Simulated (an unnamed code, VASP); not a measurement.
One calculation of Ti, two programs

Contents of POSCAR:

```
Ti
1.0
   -1.6163850000      1.6163850000      1.6902300000
    1.6163850000     -1.6163850000      1.6902300000
    1.6163850000      1.6163850000     -1.6902300000
Ti
1
Direct
    0.0000000000      0.0000000000      0.0000000000
```

The input INCAR.step1:

```
SYSTEM = Ti
PREC = Accurate
ENCUT = 520
ISMEAR = 0
SIGMA = 0.15
LREAL = .False.
LASPH = .True.
NELM = 60
NBANDS = 12
GGA = PE
ALGO = Normal
EDIFF = 1E-4
LWAVE = .True.
LCHARG = .False.
```

Contents of INCAR.step2:

```
SYSTEM = Ti
PREC = Accurate
ENCUT = 520
EDIFF = 1E-6
ISMEAR = 0
SIGMA = 0.15
LREAL = .False.
LASPH = .True.
NELM = 60
ALGO = Normal
ISIF = 2
LWAVE = .False.
LCHARG = .False.
METAGGA = R2SCAN
LMIXTAU = .True.
NBANDS = 12
ISTART = 1
```

KPOINTS

```
regular mesh
0
Gamma
  20 20 20
  0 0 0
```

Input for the unnamed code:

```yaml
crystal:
  lattice:
    - [-1.616385, 1.616385, 1.69023]
    - [1.616385, -1.616385, 1.69023]
    - [1.616385, 1.616385, -1.69023]
  atoms:
    - { symbol: Ti, position: [0.0, 0.0, 0.0] }
basis:
  ecutwfc: 500
kpoints:
  mp_grid: { grid: [20, 20, 20] }
hamiltonian:
  xc: r2scan
scf:
  occupations: { method: gaussian, width: 0.15 }
output:
  forces: true
  stress: true
  eigenvalues: true
```

Change from the starting cell: strain -0.015 along x and y, +0.030 along z, atoms carried along.

Alike in both runs: task single point; functional r2SCAN; k mesh 20 × 20 × 20; occupations gaussian, width 0.15 eV; no spin polarisation.

```csv
,VASP,unnamed code
version,VASP 6.6.1,unnamed code
potentials or method,"VASP PAW PBE potentials, release 64 (Ti_sv)","scalar-relativistic, plane waves, PAW"
plane-wave cutoff (eV),520,500
valence electrons in the cell,12,12
```

VASP gave:

| Property | Result |
| --- | --- |
| gap on the k mesh at the Fermi level (eV) | none |
| pressure (GPa) | -2.4 |
| traceless stress, the component that is largest in VASP (GPa) | 1.08 |

**Question.** Which values does the unnamed code return?

**Answer.** gap on the k mesh at the Fermi level (eV): none; pressure (GPa): -2.7; traceless stress, the component that is largest in VASP (GPa): 1.06.

VASP's potentials were made for PBE, not for r2SCAN. A gap of «none» marks a metal or a gap that the smearing closes.

How long it took:

- unnamed code: 11 s of wall time on 1 thread of an AMD EPYC 7R43 (Zen 3), started by `dft run input.yaml --threads 1 --pin off --max-ram 2560MiB --backend cpu --events-out ev --progress --plain --runs-dir out`.

Each time is that of a single run on a shared host, so it is rough. A time includes anything else that the run computed. The unnamed code was a development build.
